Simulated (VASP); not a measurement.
P:

```
CELL_PARAMETERS angstrom
1.72573 0.99635 3.12968
-1.72573 0.99635 3.12968
0.00000 -1.99270 3.12968
ATOMIC_POSITIONS crystal
P 0.22708 0.22708 0.22708
P 0.77292 0.77292 0.77292
```

```yaml
Program: VASP 6.6.1
Task: relaxation of cell and atoms
Functional: LDA
Potentials_or_basis: VASP PAW LDA potentials, release 64 (P)
Cutoff: 500 eV
k_mesh: 8 × 8 × 8
Occupations: fermi-dirac, width 0.05 eV
Spin: no spin polarisation
```

At the start: pressure -3.0 GPa; volume 16.14 Å³/atom.

Task: Where does the relaxation end?

Result: Over 9 steps the energy falls by 17.7 meV/atom and the volume is 14.93 Å³/atom (-7.5 %); space group R-3m (No. 166, to 0.1 Å) before and after.

The path:
| step | energy change (eV) | largest force (eV/Å) | pressure (GPa) | volume (Å³) |
| --- | --- | --- | --- | --- |
| 1 | 0.0000 | 0.1180 | -3.01 | 32.29 |
| 2 | -0.0164 | 0.3486 | -0.02 | 30.89 |
| 3 | -0.0169 | 0.3927 | 0.76 | 30.58 |
| 4 | -0.0292 | 0.2086 | 1.09 | 30.00 |
| 5 | -0.0322 | 0.0544 | 1.61 | 29.47 |
| 6 | -0.0333 | 0.1084 | -1.38 | 30.17 |
| 7 | -0.0348 | 0.0364 | -0.11 | 29.87 |
| 8 | -0.0352 | 0.0103 | -0.07 | 29.86 |
| 9 | -0.0354 | 0.0147 | -0.02 | 29.85 |

Final structure:
```
P
1.0
     1.70376    0.98367    2.96878
    -1.70376    0.98367    2.96878
     0.00000   -1.96734    2.96878
P
2
Direct
  0.23257 0.23257 0.23257
  0.76743 0.76743 0.76743
```

The LDA cell relaxation behind this (2 atoms in its input) needed 75 s of wall time on one MPI rank of Intel Xeon 8481C. Command: `mpirun -np 1 vasp_std > vasp.out`. The host was shared, so the time is rough.
